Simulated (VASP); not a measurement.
ErSc2Sb3: relaxation of cell and atoms with PBE

Crystal: ErSc2Sb3.

```
Er Sc Sb
1.0
     5.45157    0.00000    0.00000
    -2.72579    4.72120    0.00000
     0.00000    0.00000    6.50160
Er Sc Sb
1 2 3
Direct
  0.00000 0.00000 0.50000
  0.33333 0.66667 0.23351
  0.66667 0.33333 0.76649
  0.33333 0.66667 0.72830
  0.66667 0.33333 0.27170
  0.00000 0.00000 0.00000
```

The cell was generated, and may not be a known phase.

* Program: VASP 6.6.1
* Task: relaxation of cell and atoms
* Functional: PBE
* Potentials or basis: VASP PAW PBE potentials, release 64 (Er_3, Sc_sv, Sb), 4f in core
* Cutoff: 500 eV
* k mesh: 4 × 4 × 3
* Occupations: gaussian, width 0.2 eV
* Spin: no spin polarisation
* Dipole correction: no
* Further INCAR settings: ALGO = Normal; EDIFF = 1e-07; IBRION = 2; EDIFFG = -0.08; NSW = 36; ISIF = 3

```yaml
Relaxed_volume: 25.22 Å³/atom
Relaxed_cell: a = 5.453 Å, b = 5.453 Å, c = 5.875 Å, α = 90.00°, β = 90.00°, γ = 120.00°
Space_group_after_relaxing_to_0.1_Å: P-3m1 (No. 164)
Energy_gained_by_relaxing: 130.1 meV/atom
Ionic_steps: 12
Pressure_after_relaxing: -0.3 GPa
Largest_force_after_relaxing: 0.068 eV/Å
Band_gap_on_the_k_mesh: zero (bands 23 and 24 overlap by 0.19 eV)
```

Forces in eV/Å, atoms in the order of the input:
```
Er   0.000  0.000  0.000
Sc   0.000  0.000 -0.068
Sc   0.000  0.000  0.068
Sb   0.000  0.000 -0.020
Sb   0.000  0.000  0.020
Sb   0.000  0.000  0.000
```

Stress tensor (GPa, compression positive):
```
-0.48  0.00  0.00
 0.00 -0.48  0.00
 0.00  0.00 -0.01
```

Step by step:
```csv
step,energy change (eV),largest force (eV/Å),pressure (GPa),volume (Å³)
1,0.0000,0.3037,-6.07,167.34
2,-0.5745,0.3219,3.17,142.87
3,-0.5962,0.3079,1.31,146.25
4,-0.6786,0.3025,1.21,147.45
5,-0.6788,0.3025,1.23,147.53
6,-0.6965,0.2416,-0.70,151.72
7,-0.6971,0.2510,-0.41,151.03
8,-0.7082,0.2147,-0.36,150.89
9,-0.7352,0.1982,-0.19,150.47
10,-0.7624,0.2597,0.20,149.62
11,-0.7770,0.1268,-0.10,150.54
12,-0.7804,0.0684,-0.32,151.31
```

Final structure:
```
CELL_PARAMETERS angstrom
5.45331 0.00000 0.00000
-2.72665 4.72270 0.00000
0.00000 0.00000 5.87527
ATOMIC_POSITIONS crystal
Er 0.00000 0.00000 0.50000
Sc 0.33333 0.66667 0.19360
Sc 0.66667 0.33333 0.80640
Sb 0.33333 0.66667 0.69649
Sb 0.66667 0.33333 0.30351
Sb 0.00000 0.00000 0.00000
```

Levels at points of the mesh, in eV from the Fermi level:
```tsv
k point	band 19	band 20	band 21	band 22	band 23	band 24	band 25	band 26	band 27
(0.00, 0.00, 0.00)	-2.82	-2.00	-0.46	-0.46	0.14	0.53	0.53	0.94	0.94
(0.50, 0.00, 0.00)	-1.71	-1.35	-1.31	-0.98	-0.81	0.30	0.33	1.14	1.33
```

It took 11 min on 1 thread of Intel(R) Xeon(R) Platinum 8259CL CPU @ 2.50GHz (Skylake/Cascade Lake) (shared host), peak memory 0.3 GiB.

Caveat: spin-orbit coupling is left out, which moves the levels of the heavy elements; the 4f electrons are frozen in the core, so they carry no moment and show no levels; the relaxation stopped at a loose force limit of 0.08 eV/Å, so its end isn't a converged minimum. Spin polarisation is off, so any magnetic state and its effect on volume and gap are missing.
